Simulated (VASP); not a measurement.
# C: single point with PBEsol

C:

```
C
1.0
     1.24033   -2.14833    0.00000
     1.24033    2.14833    0.00000
     0.00000    0.00000    7.03193
C
4
Cartesian
  1.2403 1.7901 5.2960
  1.2403 -0.3583 1.7359
  1.2403 -1.7901 1.7359
  1.2403 0.3583 5.2960
```

- Program: VASP 6.6.1
- Task: single point
- Functional: PBEsol
- Potentials or basis: VASP PAW PBE potentials, release 64 (C)
- Cutoff: 600 eV
- k mesh: 16 × 16 × 5
- Occupations: fermi-dirac, width 0.1 eV
- Spin: no spin polarisation
- Dipole correction: no
- Further INCAR settings: ALGO = Normal; EDIFF = 1e-06; NBANDS = 16

* Pressure: -6.4 GPa
* Largest force: 0.018 eV/Å

Forces on the atoms (eV/Å):
```
C    0.000  0.016 -0.007
C    0.000  0.016  0.007
C    0.000 -0.016  0.007
C    0.000 -0.016 -0.007
```

Stress tensor (GPa, compression positive):
```
 -9.68   0.00   0.00
  0.00 -10.00   0.00
  0.00   0.00   0.36
```

Wall time 86 s on 1 thread of Intel Xeon 8259CL, on a shared host, peak memory 0.24 GiB.

Caveat: the stress differs along the axes, from -10 to 0 GPa; this functional lacks dispersion, which binds layers or chains, so the pressure and a relaxed spacing across them are unreliable; the PAW data sets were made with another functional, which shifts forces and pressure a little.
